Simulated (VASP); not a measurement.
# SmTa3Cl2 (P-6m2) in VASP: relaxation of cell and atoms with PBE

Aim: the relaxation of cell and atoms of SmTa3Cl2 with PBE.

All numbers are computed with VASP 6.6.1; they aren't measurements. Logs are shortened: lines on timing, memory, paths and dates and some standing lists are left out, and cuts for length are marked.

## 1. The cell of the first run

The structure is hexagonal, space group P-6m2 (No. 187). The conventional cell has a = 4.190 Å, b = 4.190 Å, c = 9.114 Å, α = 90.00°, β = 90.00°, γ = 120.00°. Within 3.2 Å of Sm (site symmetry -6m2) lie 6 Cl at 2.42 Å. Ta (site symmetry -6m2) has 6 Ta at 2.66 Å within 3.5 Å. Within 2.9 Å of Ta (site symmetry 3m) lie 4 Ta at 2.20 to 2.66 Å. Within 3.2 Å of Cl (site symmetry -6m2) lie 3 Sm at 2.42 Å and 3 Cl at 2.42 Å. Within 3.2 Å of Cl (site symmetry -6m2) lie 3 Sm at 2.42 Å and 3 Cl at 2.42 Å.

The cell was generated, and may not be a known phase.

## 2. Relaxation of cell and atoms, PBE

The input, INCAR:

```
PREC = Accurate ; ENCUT = 500
EDIFF = 1E-7 ; ISMEAR = 0
SIGMA = 0.2 ; LREAL = False
LASPH = True ; NELM = 200
ALGO = Normal ; ISIF = 3
LWAVE = False ; LCHARG = False
GGA = PE ; IBRION = 2
NSW = 36 ; EDIFFG = -0.08
GGA_COMPAT = False ; NELMIN = 4
LMAXMIX = 6
```

The input, KPOINTS:

```
regular mesh
0
Gamma
  5 5 2
```

The input, POSCAR:

```
SmTa3Cl2
1.0
    4.1904778000      0.0000000000      0.0000000000
   -2.0952389000      3.6290602300      0.0000000000
    0.0000000000      0.0000000000      9.1144165900
Sm Ta Cl
1 3 2
Direct
    0.0000000000      0.0000000000      0.0000000000
    0.3333333300      0.6666666700      0.5000000000
    0.0000000000      0.0000000000      0.6205756500
    0.0000000000      0.0000000000      0.3794243500
    0.6666666700      0.3333333300      0.0000000000
    0.3333333300      0.6666666700      0.0000000000
```

Potentials or basis: VASP PAW PBE potentials, release 64 (Sm_3, Ta_pv, Cl), 4f in core.

Run with:

```
$ cat potpaw_PBE.64/Sm_3/POTCAR potpaw_PBE.64/Ta_pv/POTCAR potpaw_PBE.64/Cl/POTCAR > POTCAR
$ mpirun -np 1 vasp_std > vasp.out
```

OUTCAR:

```text
PREC = Accurate
   ENCUT = 500
   EDIFF = 1E-7
   ISMEAR = 0
   LREAL = False
   LASPH = True
   NELM = 200
   ISIF = 3
   GGA = PE
   IBRION = 2
   NSW = 36
   EDIFFG = -0.08
   NELMIN = 4

 ion  position               nearest neighbor table
   1  0.000  0.000  0.000-   5 2.42   6 2.42   5 2.42   6 2.42   5 2.42   6 2.42   3 3.46   4 3.46

   2  0.333  0.667  0.500-   3 2.66   4 2.66   3 2.66   4 2.66   3 2.66   4 2.66
   3  0.000  0.000  0.621-   4 2.20   2 2.66   2 2.66   2 2.66   1 3.46
   4  0.000  0.000  0.379-   3 2.20   2 2.66   2 2.66   2 2.66   1 3.46
   5  0.667  0.333  0.000-   6 2.42   1 2.42   6 2.42   1 2.42   1 2.42   6 2.42
   6  0.333  0.667  0.000-   1 2.42   5 2.42   5 2.42   1 2.42   1 2.42   5 2.42

  LATTYP: Found a hexagonal cell.
 ALAT       =     4.1904778000
 C/A-ratio  =     2.1750303963

  Lattice vectors:

 A1 = (   4.1904778000,   0.0000000000,   0.0000000000)
 A2 = (  -2.0952389000,   3.6290602300,   0.0000000000)
 A3 = (   0.0000000000,   0.0000000000,   9.1144165900)

Analysis of symmetry for initial positions (statically):
=====================================================================
 Subroutine PRICEL returns:
 Original cell was already a primitive cell.

 Routine SETGRP: Setting up the symmetry group for a
 hexagonal supercell.

 Subroutine GETGRP returns: Found 12 space group operations
 (whereof 12 operations were pure point group operations)
 out of a pool of 24 trial point group operations.

The static configuration has the point symmetry D_3h.

Analysis of symmetry for dynamics (positions and initial velocities):
=====================================================================
 Subroutine PRICEL returns:
 Original cell was already a primitive cell.

 Routine SETGRP: Setting up the symmetry group for a
 hexagonal supercell.

 Subroutine GETGRP returns: Found 12 space group operations
 (whereof 12 operations were pure point group operations)
 out of a pool of 24 trial point group operations.

The dynamic configuration has the point symmetry D_3h.

 Subroutine INISYM returns: Found 12 space group operations
 (whereof 12 operations are pure point group operations),
 and found     1 'primitive' translations

----------------------------------------------------------------------------------------

                                     Primitive cell

  volume of cell :     138.6075

  direct lattice vectors                    reciprocal lattice vectors
     4.190477800  0.000000000  0.000000000     0.238636272  0.137776716  0.000000000
    -2.095238900  3.629060230  0.000000000     0.000000000  0.275553432  0.000000000
     0.000000000  0.000000000  9.114416590     0.000000000  0.000000000  0.109716293

[... 63 lines left out ...]
   ions per type =               1   3   2
   NGX,Y,Z   is equivalent  to a cutoff of  12.70, 12.70, 12.77 a.u.
   NGXF,Y,Z  is equivalent  to a cutoff of  25.39, 25.39, 25.54 a.u.
 SYSTEM =  unknown system
   PREC   = accura    normal or accurate (medium, high low for compatibility)
   ISTART =      0    job   : 0-new  1-cont  2-samecut
   ICHARG =      2    charge: 1-file 2-atom 10-const
   ISPIN  =      1    spin polarized calculation?
   LNONCOLLINEAR =      F non collinear calculations
   LSORBIT =      F    spin-orbit coupling
   LASPH  =      T    aspherical Exc in radial PAW
   ENCUT  =  500.0 eV  36.75 Ry    6.06 a.u.   7.64  7.64 16.62*2*pi/ulx,y,z
   NELM   =    200;   NELMIN=  4; NELMDL= -5     # of ELM steps
   EDIFF  = 0.1E-06   stopping-criterion for ELM
   LREAL  =      F    real-space projection
   EDIFFG = -.8E-01   stopping-criterion for IOM
   NSW    =     36    number of steps for IOM
   IBRION =      2    ionic relax: 0-MD 1-quasi-New 2-CG
   NFREE  =      1    steps in history (QN), initial steepest desc. (CG)
   ISIF   =      3    stress and relaxation
   ISYM   =      2    0-nonsym 1-usesym 2-fastsym
   POTIM  = 0.5000    time-step for ionic-motion
   TEBEG  =    0.0;   TEEND  =   0.0 temperature during run
   PSTRESS=    0.0 pullay stress
   NELECT =      58.0000    total number of electrons
   NUPDOWN=      -1.0000    fix difference up-down
   EMIN   =  10.00;   EMAX   =-10.00  energy-range for DOS
   EFERMI =   0.00;   METHOD = LEGACY
   ISMEAR =     0;   SIGMA  =   0.20  broadening in eV -4-tet -1-fermi 0-gaus
   EFERMI_NEDOS =   21; number of points for ismear=-14 and -15
   IALGO  =     38    algorithm
   IMIX   =      4    mixing-type and parameters
     AMIX     =   0.40;   BMIX     =  1.00
     AMIX_MAG =   1.60;   BMIX_MAG =  1.00
  volume/ion in A,a.u.               =      23.10       155.89
  Fermi-wavevector in a.u.,A,eV,Ry     =   1.224490  2.313951 20.400251  1.499376
  Thomas-Fermi vector in A             =   2.359563
   LORBIT       =      0    0 simple, 1 ext, 2 COOP (PROOUT), +10 PAW based schemes
   GGA     = PE    functional components
   LHFCALC =     F    Hartree Fock is set to
   AEXX    =    0.0000 exact exchange contribution
   IVDW    =     0    specifies the selected vdW correction
   LEPSILON=     F    determine dielectric tensor
   LRPA    =     F    only Hartree local field effects (RPA)
 conjugate gradient relaxation of ions
 non-spin polarized calculation
 Gauss-broadening in eV      SIGMA  =   0.20
  energy-cutoff  :      500.00
  volume of cell :      138.61
 maximum number of plane-waves:      3538
 NGX is ok and might be reduce to    32
   NGX = 15   NGY = 15   NGZ = 33

--------------------------------------- Ionic step        1  -------------------------------------------

 number of electron      57.9999997 magnetization

 Free energy of the ion-electron system (eV)
  ---------------------------------------------------
  ext. energy  EPLUGINS =         0.00000000
  ---------------------------------------------------
  free energy    TOTEN  =       -35.53006594 eV

  energy without entropy =      -35.38150557  energy(sigma->0) =      -35.45578576

 E-fermi :   4.3598     XC(G=0): -10.1983

 val. band max:        4.3448245099   @ k =   0.2000   0.0000   0.0000
 cond. band min:       4.3642646268   @ k =   0.4000   0.2000   0.5000
 fundamental gap:      0.0194401169
 Fermi energy:         4.3598413212

 k-point     1 :       0.0000    0.0000    0.0000
  band No.  band energies     occupation
      1     -36.8460      2.00000
      2     -31.0257      2.00000
      3     -29.9624      2.00000
      4     -29.9624      2.00000
      5     -29.1510      2.00000
      6     -29.1306      2.00000
[... 598 lines left out ...]
--------------------------------------- Ionic step        7  -------------------------------------------

 number of electron      57.9999994 magnetization

 Free energy of the ion-electron system (eV)
  ---------------------------------------------------
  ext. energy  EPLUGINS =         0.00000000
  ---------------------------------------------------
  free energy    TOTEN  =       -40.44853154 eV

  energy without entropy =      -40.27061949  energy(sigma->0) =      -40.35957552

 E-fermi :   2.6192     XC(G=0):  -9.1403

 val. band max:        2.5909700466   @ k =   0.0000   0.0000   0.0000
 cond. band min:       2.6209719667   @ k =   0.4000   0.0000   0.0000
 fundamental gap:      0.0300019201
 Fermi energy:         2.6191541726

 k-point     1 :       0.0000    0.0000    0.0000
  band No.  band energies     occupation
      1     -39.3471      2.00000
      2     -32.4074      2.00000
      3     -31.8596      2.00000
      4     -31.8596      2.00000
      5     -31.7199      2.00000
      6     -31.4618      2.00000
[... 392 lines left out ...]
  FREE ENERGIE OF THE ION-ELECTRON SYSTEM (eV)
  ---------------------------------------------------
  free  energy   TOTEN  =       -40.4485315380 eV

  energy  without entropy=      -40.2706194931  energy(sigma->0) =      -40.35957552

 reached required accuracy - stopping structural energy minimisation
```

CONTCAR:

```text
SmTa3Cl2
   1.00000000000000
     4.7329805171187536    0.0000000000000000   -0.0000000000000000
    -2.3664902585593768    4.0988813651298663    0.0000000000000000
     0.0000000000000000   -0.0000000000000000    9.2325953721297136
  Sm              Ta              Cl
     1     3     2
Direct
     0.0000000000000000    0.0000000000000000    0.0000000000000000
     0.3333333300000021    0.6666666699999979    0.5000000000000000
     0.0000000000000000    0.0000000000000000    0.6280932356692477
     0.0000000000000000    0.0000000000000000    0.3719067643307523
     0.6666666699999979    0.3333333300000021    0.0000000000000000
     0.3333333300000021    0.6666666699999979    0.0000000000000000

  0.00000000E+00  0.00000000E+00  0.00000000E+00
  0.00000000E+00  0.00000000E+00  0.00000000E+00
  0.00000000E+00  0.00000000E+00  0.00000000E+00
  0.00000000E+00  0.00000000E+00  0.00000000E+00
  0.00000000E+00  0.00000000E+00  0.00000000E+00
  0.00000000E+00  0.00000000E+00  0.00000000E+00
```

Run time: 2.7 min. Hardware: 1 thread of Intel Xeon Platinum 8559C (Emerald Rapids), shared host; peak memory 0.29 GiB.

What came out:

```
Free energy                           : -40.4485 eV
Relaxed volume                        : 29.85 Å³/atom
Relaxed cell                          : a = 4.733 Å, b = 4.733 Å, c = 9.233 Å, α = 90.00°, β = 90.00°, γ = 120.00°
Space group after relaxing (to 0.1 Å) : P-6m2 (No. 187)
Energy gained by relaxing             : 819.7 meV/atom
Ionic steps                           : 7
Pressure after relaxing               : 0.0 GPa
Largest force after relaxing          : 0.062 eV/Å
Band gap on the k mesh                : zero (bands 29 and 30 overlap by 0.19 eV)
```

Forces in eV/Å, atoms in the order of the input:
```
Sm   0.000  0.000  0.000
Ta   0.000  0.000  0.000
Ta   0.000  0.000 -0.062
Ta   0.000  0.000  0.062
Cl   0.000  0.000  0.000
Cl   0.000  0.000  0.000
```

The path:
| step | energy change (eV) | largest force (eV/Å) | pressure (GPa) | volume (Å³) |
| --- | --- | --- | --- | --- |
| 1 | 0.0000 | 7.0192 | 37.74 | 138.61 |
| 2 | 2.7109 | 3.9775 | -11.28 | 276.48 |
| 3 | -4.5657 | 2.4901 | -2.50 | 182.71 |
| 4 | -4.6373 | 2.1177 | -0.82 | 178.58 |
| 5 | -4.6523 | 1.8530 | 0.38 | 175.97 |
| 6 | -4.9164 | 0.1599 | 0.01 | 179.36 |
| 7 | -4.9185 | 0.0619 | -0.01 | 179.11 |

Final structure:
```
CELL_PARAMETERS angstrom
4.73298 0.00000 0.00000
-2.36649 4.09888 0.00000
0.00000 0.00000 9.23260
ATOMIC_POSITIONS crystal
Sm 0.00000 0.00000 0.00000
Ta 0.33333 0.66667 0.50000
Ta 0.00000 0.00000 0.62809
Ta 0.00000 0.00000 0.37191
Cl 0.66667 0.33333 0.00000
Cl 0.33333 0.66667 0.00000
```

Caveat: the volume moved by over 15 % at a fixed basis, so the end points are rough; spin-orbit coupling is left out, which moves the levels of the heavy elements; the 4f electrons are frozen in the core, so they carry no moment and show no levels; the run has no spin polarisation; the relaxation stopped at a loose force limit of 0.08 eV/Å, so its end isn't a converged minimum.

The gap in the log of VASP goes by the Fermi energy; the results here count the filled bands.